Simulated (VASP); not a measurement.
# Al4Ru3 (F-43m) in VASP: a series of runs

Al4Ru3 is run at these levels: PBE; tasks: single point.

Everything below comes from runs of VASP 6.6.1. Logs are shortened: lines on timing, memory, paths and dates and some standing lists are left out, and cuts for length are marked.

## Step 1: The cell of the first run

It takes space group F-43m (No. 216, cubic). The conventional cell has a = 8.421 Å, b = 8.421 Å, c = 8.421 Å, α = 90.00°, β = 90.00°, γ = 90.00°. Within 2.8 Å of Al (site symmetry 3m) lie 1 Ru at 2.14 Å and 3 Al at 2.46 Å. Within 4.5 Å of Ru (site symmetry -43m) lie 12 Al at 3.45 Å and 10 Ru at 3.65 to 4.21 Å. Ru (site symmetry -43m) has 12 Al at 3.56 Å and 8 Ru at 3.65 Å within 4.7 Å. Within 2.8 Å of Ru (site symmetry -43m) lie 4 Al at 2.14 Å.

The cell was generated, and may not be a known phase.

## Step 2: Single point, PBE

INCAR

```
SYSTEM = Al4Ru3
ALGO = Normal
EDIFF = 1E-6
ENCUT = 500
GGA = PE
GGA_COMPAT = .FALSE.
ISIF = 2
ISMEAR = 0
LASPH = .TRUE.
LCHARG = .FALSE.
LREAL = .FALSE.
LWAVE = .FALSE.
NBANDS = 36
NELM = 120
PREC = Accurate
SIGMA = 0.2
```

KPOINTS

```
k-points
0
G
  4 4 4
  0 0 0
```

POSCAR

```
Al4Ru3
1.0
    0.0000000000      4.2105254593      4.2105254593
    4.2105254593      0.0000000000      4.2105254593
    4.2105254593      4.2105254593      0.0000000000
Al Ru
4 3
Direct
    0.8533112358      0.8533112358      0.8533112358
    0.8533112358      0.8533112358      0.4400662926
    0.8533112358      0.4400662926      0.8533112358
    0.4400662926      0.8533112358      0.8533112358
    0.5000000000      0.5000000000      0.5000000000
    0.2500000000      0.2500000000      0.2500000000
    0.0000000000      0.0000000000      0.0000000000
```

Potentials or basis: VASP PAW PBE potentials, release 64 (Al, Ru_pv).

Launch:

```
> cat potpaw_PBE.64/Al/POTCAR potpaw_PBE.64/Ru_pv/POTCAR > POTCAR
> mpirun -np 1 vasp_std > vasp.out
```

OUTCAR:

```text
SYSTEM = Al4Ru3
   EDIFF = 1E-6
   ENCUT = 500
   GGA = PE
   ISIF = 2
   ISMEAR = 0
   LASPH = .TRUE.
   LREAL = .FALSE.
   NELM = 120
   PREC = Accurate

 ion  position               nearest neighbor table
   1  0.853  0.853  0.853-   7 2.14   3 2.46   4 2.46   2 2.46
   2  0.853  0.853  0.440-   7 2.14   3 2.46   4 2.46   1 2.46
   3  0.853  0.440  0.853-   7 2.14   2 2.46   4 2.46   1 2.46
   4  0.440  0.853  0.853-   7 2.14   2 2.46   3 2.46   1 2.46
   5  0.500  0.500  0.500-
   6  0.250  0.250  0.250-
   7  0.000  0.000  0.000-   1 2.14   2 2.14   3 2.14   4 2.14

  LATTYP: Found a face centered cubic cell.
 ALAT       =     8.4210509186

  Lattice vectors:

 A1 = (   0.0000000000,   4.2105254593,   4.2105254593)
 A2 = (   4.2105254593,   0.0000000000,   4.2105254593)
 A3 = (   4.2105254593,   4.2105254593,   0.0000000000)

Analysis of symmetry for initial positions (statically):
=====================================================================
 Subroutine PRICEL returns:
 Original cell was already a primitive cell.

 Routine SETGRP: Setting up the symmetry group for a
 face centered cubic supercell.

 Subroutine GETGRP returns: Found 24 space group operations
 (whereof 24 operations were pure point group operations)
 out of a pool of 48 trial point group operations.

The static configuration has the point symmetry T_d .

Analysis of symmetry for dynamics (positions and initial velocities):
=====================================================================
 Subroutine PRICEL returns:
 Original cell was already a primitive cell.

 Routine SETGRP: Setting up the symmetry group for a
 face centered cubic supercell.

 Subroutine GETGRP returns: Found 24 space group operations
 (whereof 24 operations were pure point group operations)
 out of a pool of 48 trial point group operations.

The dynamic configuration has the point symmetry T_d .

 Subroutine INISYM returns: Found 24 space group operations
 (whereof 24 operations are pure point group operations),
 and found     1 'primitive' translations

----------------------------------------------------------------------------------------

                                     Primitive cell

  volume of cell :     149.2928

  direct lattice vectors                    reciprocal lattice vectors
     0.000000000  4.210525459  4.210525459    -0.118750024  0.118750024  0.118750024
     4.210525459  0.000000000  4.210525459     0.118750024 -0.118750024  0.118750024
     4.210525459  4.210525459  0.000000000     0.118750024  0.118750024 -0.118750024

  length of vectors
     5.954582209  5.954582209  5.954582209     0.205681075  0.205681075  0.205681075

  position of ions in fractional coordinates (direct lattice)
     0.853311236  0.853311236  0.853311236
     0.853311236  0.853311236  0.440066293
     0.853311236  0.440066293  0.853311236
     0.440066293  0.853311236  0.853311236
     0.500000000  0.500000000  0.500000000
     0.250000000  0.250000000  0.250000000
     0.000000000  0.000000000  0.000000000

  ion indices of the primitive-cell ions
   primitive index   ion index
                 1           1
                 2           2
                 3           3
                 4           4
                 5           5
                 6           6
                 7           7

----------------------------------------------------------------------------------------

 KPOINTS: k-points

Automatic generation of k-mesh.
 Grid dimensions read from file:
 generate k-points for:    4    4    4

 Generating k-lattice:

  Cartesian coordinates                     Fractional coordinates (reciprocal lattice)
    -0.029687506  0.029687506  0.029687506     0.250000000  0.000000000  0.000000000
     0.029687506 -0.029687506  0.029687506     0.000000000  0.250000000  0.000000000
     0.029687506  0.029687506 -0.029687506     0.000000000  0.000000000  0.250000000

  Length of vectors
     0.051420269  0.051420269  0.051420269

  Shift w.r.t. Gamma in fractional coordinates (k-lattice)
     0.000000000  0.000000000  0.000000000

 Subroutine IBZKPT returns following result:
 ===========================================

 Found      8 irreducible k-points:

 Following reciprocal coordinates:
            Coordinates               Weight
  0.000000  0.000000  0.000000      1.000000
  0.250000  0.000000  0.000000      8.000000
  0.500000  0.000000  0.000000      4.000000
  0.250000  0.250000  0.000000      6.000000
  0.500000  0.250000  0.000000     24.000000
 -0.250000  0.250000  0.000000     12.000000
  0.500000  0.500000  0.000000      3.000000
 -0.250000  0.500000  0.250000      6.000000
   k-points           NKPTS =      8   k-points in BZ     NKDIM =      8   number of bands    NBANDS=     36
   number of dos      NEDOS =    301   number of ions     NIONS =      7
   total plane-waves  NPLWV = 110592
   dimension x,y,z NGX =    48 NGY =   48 NGZ =   48
   dimension x,y,z NGXF=    96 NGYF=   96 NGZF=   96
   ions per type =               4   3
   NGX,Y,Z   is equivalent  to a cutoff of  13.40, 13.40, 13.40 a.u.
   NGXF,Y,Z  is equivalent  to a cutoff of  26.80, 26.80, 26.80 a.u.
 SYSTEM =  Al4Ru3
   PREC   = accura    normal or accurate (medium, high low for compatibility)
   ISTART =      0    job   : 0-new  1-cont  2-samecut
   ICHARG =      2    charge: 1-file 2-atom 10-const
   ISPIN  =      1    spin polarized calculation?
   LNONCOLLINEAR =      F non collinear calculations
   LSORBIT =      F    spin-orbit coupling
   LASPH  =      T    aspherical Exc in radial PAW
   ENCUT  =  500.0 eV  36.75 Ry    6.06 a.u.  10.86 10.86 10.86*2*pi/ulx,y,z
   NELM   =    120;   NELMIN=  2; NELMDL= -5     # of ELM steps
   EDIFF  = 0.1E-05   stopping-criterion for ELM
   LREAL  =      F    real-space projection
   EDIFFG = 0.1E-04   stopping-criterion for IOM
   NSW    =      0    number of steps for IOM
   IBRION =     -1    ionic relax: 0-MD 1-quasi-New 2-CG
   NFREE  =      0    steps in history (QN), initial steepest desc. (CG)
   ISIF   =      2    stress and relaxation
   ISYM   =      2    0-nonsym 1-usesym 2-fastsym
   POTIM  = 0.5000    time-step for ionic-motion
   TEBEG  =    0.0;   TEEND  =   0.0 temperature during run
   PSTRESS=    0.0 pullay stress
   NELECT =      54.0000    total number of electrons
   NUPDOWN=      -1.0000    fix difference up-down
   EMIN   =  10.00;   EMAX   =-10.00  energy-range for DOS
   EFERMI =   0.00;   METHOD = LEGACY
   ISMEAR =     0;   SIGMA  =   0.20  broadening in eV -4-tet -1-fermi 0-gaus
   EFERMI_NEDOS =   21; number of points for ismear=-14 and -15
   IALGO  =     38    algorithm
   IMIX   =      4    mixing-type and parameters
     AMIX     =   0.40;   BMIX     =  1.00
     AMIX_MAG =   1.60;   BMIX_MAG =  1.00
  volume/ion in A,a.u.               =      21.33       143.93
  Fermi-wavevector in a.u.,A,eV,Ry     =   1.166433  2.204239 18.511623  1.360566
  Thomas-Fermi vector in A             =   2.302946
   LORBIT       =      0    0 simple, 1 ext, 2 COOP (PROOUT), +10 PAW based schemes
   GGA     = PE    functional components
   LHFCALC =     F    Hartree Fock is set to
   AEXX    =    0.0000 exact exchange contribution
   IVDW    =     0    specifies the selected vdW correction
   LEPSILON=     F    determine dielectric tensor
   LRPA    =     F    only Hartree local field effects (RPA)
 non-spin polarized calculation
 Gauss-broadening in eV      SIGMA  =   0.20
  energy-cutoff  :      500.00
  volume of cell :      149.29
 maximum number of plane-waves:      3828
 NGX is ok and might be reduce to    48

 number of electron      53.9999993 magnetization

 Free energy of the ion-electron system (eV)
  ---------------------------------------------------
  ext. energy  EPLUGINS =         0.00000000
  ---------------------------------------------------
  free energy    TOTEN  =       -31.34334686 eV

  energy without entropy =      -31.06867112  energy(sigma->0) =      -31.20600899

 E-fermi :   5.1648     XC(G=0):  -9.9816

 val. band max:        5.0776472380   @ k =   0.0000   0.0000   0.0000
 cond. band min:       5.2040478623   @ k =   0.5000   0.2500   0.0000
 fundamental gap:      0.1264006243
 Fermi energy:         5.1647530004

 k-point     1 :       0.0000    0.0000    0.0000
  band No.  band energies     occupation
      1     -36.5725      2.00000
      2     -36.5725      2.00000
      3     -36.5725      2.00000
      4     -36.4739      2.00000
      5     -36.4739      2.00000
      6     -36.4739      2.00000
[... 28 lines left out ...]
     35       8.5089      0.00000
     36       8.5089      0.00000

 k-point     2 :       0.2500    0.0000    0.0000
  band No.  band energies     occupation
      1     -36.5725      2.00000
      2     -36.5725      2.00000
      3     -36.5724      2.00000
      4     -36.4739      2.00000
      5     -36.4739      2.00000
      6     -36.4739      2.00000
[... 28 lines left out ...]
     35       7.9756      0.00000
     36       8.9786      0.00000

 k-point     3 :       0.5000    0.0000    0.0000
  band No.  band energies     occupation
      1     -36.5725      2.00000
      2     -36.5725      2.00000
      3     -36.5724      2.00000
      4     -36.4740      2.00000
      5     -36.4738      2.00000
      6     -36.4738      2.00000
[... 28 lines left out ...]
     35       8.4189      0.00000
     36       8.6326      0.00000

 k-point     4 :       0.2500    0.2500    0.0000
  band No.  band energies     occupation
      1     -36.5726      2.00000
      2     -36.5726      2.00000
      3     -36.5724      2.00000
      4     -36.4740      2.00000
      5     -36.4738      2.00000
      6     -36.4738      2.00000
[... 28 lines left out ...]
     35       8.5802      0.00000
     36       9.5357      0.00000

 k-point     5 :       0.5000    0.2500    0.0000
  band No.  band energies     occupation
      1     -36.5726      2.00000
      2     -36.5726      2.00000
      3     -36.5723      2.00000
      4     -36.4741      2.00000
      5     -36.4738      2.00000
      6     -36.4737      2.00000
[... 28 lines left out ...]
     35       8.7514      0.00000
     36       9.2222      0.00000

 k-point     6 :      -0.2500    0.2500    0.0000
  band No.  band energies     occupation
      1     -36.5726      2.00000
      2     -36.5726      2.00000
      3     -36.5723      2.00000
      4     -36.4741      2.00000
      5     -36.4738      2.00000
      6     -36.4737      2.00000
[... 28 lines left out ...]
     35       8.9071      0.00000
     36       9.2150      0.00000

 k-point     7 :       0.5000    0.5000    0.0000
  band No.  band energies     occupation
      1     -36.5726      2.00000
      2     -36.5726      2.00000
      3     -36.5723      2.00000
      4     -36.4741      2.00000
      5     -36.4738      2.00000
      6     -36.4738      2.00000
[... 28 lines left out ...]
     35       8.8808      0.00000
     36      10.2227      0.00000

 k-point     8 :      -0.2500    0.5000    0.2500
  band No.  band energies     occupation
      1     -36.5726      2.00000
      2     -36.5726      2.00000
      3     -36.5722      2.00000
      4     -36.4742      2.00000
      5     -36.4738      2.00000
      6     -36.4737      2.00000
[... 28 lines left out ...]
     35       9.2352      0.00000
     36       9.9674      0.00000

------------------------ aborting loop because EDIFF is reached ----------------------------------------

  FORCE on cell =-STRESS in cart. coord.  units (eV):
  Direction    XX          YY          ZZ          XY          YZ          ZX
  --------------------------------------------------------------------------------------
  -------------------------------------------------------------------------------------
  Total        0.0175508      0.0175508      0.0175508     -0.0000000      0.0000000     -0.0000000
  in kB        0.1883513      0.1883513      0.1883513     -0.0000000      0.0000000     -0.0000000
  external PRESSURE =       0.1883513 kB  Pullay stress =       0.0000000 kB

 VOLUME and BASIS-vectors are now :
 -----------------------------------------------------------------------------
  energy-cutoff  :      500.00
  volume of cell :      149.29
      direct lattice vectors                 reciprocal lattice vectors
     0.000000000  4.210525459  4.210525459    -0.118750024  0.118750024  0.118750024
     4.210525459  0.000000000  4.210525459     0.118750024 -0.118750024  0.118750024
     4.210525459  4.210525459  0.000000000     0.118750024  0.118750024 -0.118750024

 POSITION                                       TOTAL-FORCE (eV/Angst)
 -----------------------------------------------------------------------------------
      7.18578      7.18578      7.18578         0.042090      0.042090      0.042090
      5.44580      5.44580      7.18578        -0.042090     -0.042090      0.042090
      5.44580      7.18578      5.44580        -0.042090      0.042090     -0.042090
      7.18578      5.44580      5.44580         0.042090     -0.042090     -0.042090
      4.21053      4.21053      4.21053        -0.000000      0.000000      0.000000
      2.10526      2.10526      2.10526        -0.000000      0.000000      0.000000
      0.00000      0.00000      0.00000         0.000000      0.000000      0.000000
 -----------------------------------------------------------------------------------
    total drift:                               -0.000000     -0.000000     -0.000000

  FREE ENERGIE OF THE ION-ELECTRON SYSTEM (eV)
  ---------------------------------------------------
  free  energy   TOTEN  =       -31.3433468576 eV

  energy  without entropy=      -31.0686711246  energy(sigma->0) =      -31.20600899
```

It took 97 s on 1 thread of AMD EPYC (Zen 3), shared host; peak memory 0.28 GiB.

What came out:

```yaml
Free_energy: -31.3433 eV
Pressure: 0.0 GPa
Largest_force: 0.073 eV/Å
Band_gap_on_the_k_mesh: zero (bands 27 and 28 overlap by 0.64 eV)
```

Forces in eV/Å, atoms in the order of the input:
```
Al   0.042  0.042  0.042
Al  -0.042 -0.042  0.042
Al  -0.042  0.042 -0.042
Al   0.042 -0.042 -0.042
Ru   0.000  0.000  0.000
Ru   0.000  0.000  0.000
Ru   0.000  0.000  0.000
```

## Step 3: Single point, PBE

This run uses another cell than the first one, of 21.13 Å³/atom.

INCAR

```
ALGO = Normal ; EDIFF = 1E-6
ENCUT = 500 ; GGA = PE
GGA_COMPAT = F ; ISIF = 2
ISMEAR = 0 ; LASPH = T
LCHARG = F ; LREAL = F
LWAVE = F ; NBANDS = 36
NELM = 120 ; PREC = Accurate
SIGMA = 0.2
```

KPOINTS

```
k-points
0
Gamma
  4 4 4
```

POSCAR

```
Al4Ru3
1.0
    0.0000000000      4.1977613257      4.1977613257
    4.1977613257      0.0000000000      4.1977613257
    4.1977613257      4.1977613257      0.0000000000
Al Ru
4 3
Direct
    0.1034388743      0.1034388743      0.1034388743
    0.1034388743      0.1034388743      0.6896833772
    0.1034388743      0.6896833772      0.1034388743
    0.6896833772      0.1034388743      0.1034388743
    0.5000000000      0.5000000000      0.5000000000
    0.7500000000      0.7500000000      0.7500000000
    0.2500000000      0.2500000000      0.2500000000
```

Potentials or basis: VASP PAW PBE potentials, release 64 (Al, Ru_pv).

Launch:

```
> cat potpaw_PBE.64/Al/POTCAR potpaw_PBE.64/Ru_pv/POTCAR > POTCAR
> mpirun -np 1 vasp_std > vasp.out
```

Run time: 75 s. Hardware: 1 thread of Intel Xeon 8481C, shared host; peak memory 0.32 GiB.

Results (log left out):

- Free energy: -31.3403 eV
- Pressure: 0.6 GPa
- Largest force: 0.031 eV/Å
- Band gap on the k mesh: zero (bands 27 and 28 overlap by 0.65 eV)

Forces on the atoms (eV/Å):
```
Al  -0.018 -0.018 -0.018
Al   0.018  0.018 -0.018
Al   0.018 -0.018  0.018
Al  -0.018  0.018  0.018
Ru   0.000  0.000  0.000
Ru   0.000  0.000  0.000
Ru   0.000  0.000  0.000
```

Levels at points of the mesh, in eV from the Fermi level:
```csv
k point,band 25,band 26,band 27,band 28,band 29,band 30
"(0.00, 0.00, 0.00)",-0.09,-0.09,0.44,0.44,0.44,0.99
"(0.50, 0.00, 0.00)",-0.23,-0.23,-0.16,0.60,0.60,0.94
"(0.50, 0.50, 0.00)",-0.25,-0.25,-0.25,-0.21,0.07,0.47
```

The gap in the log of VASP goes by the Fermi energy; the results here count the filled bands.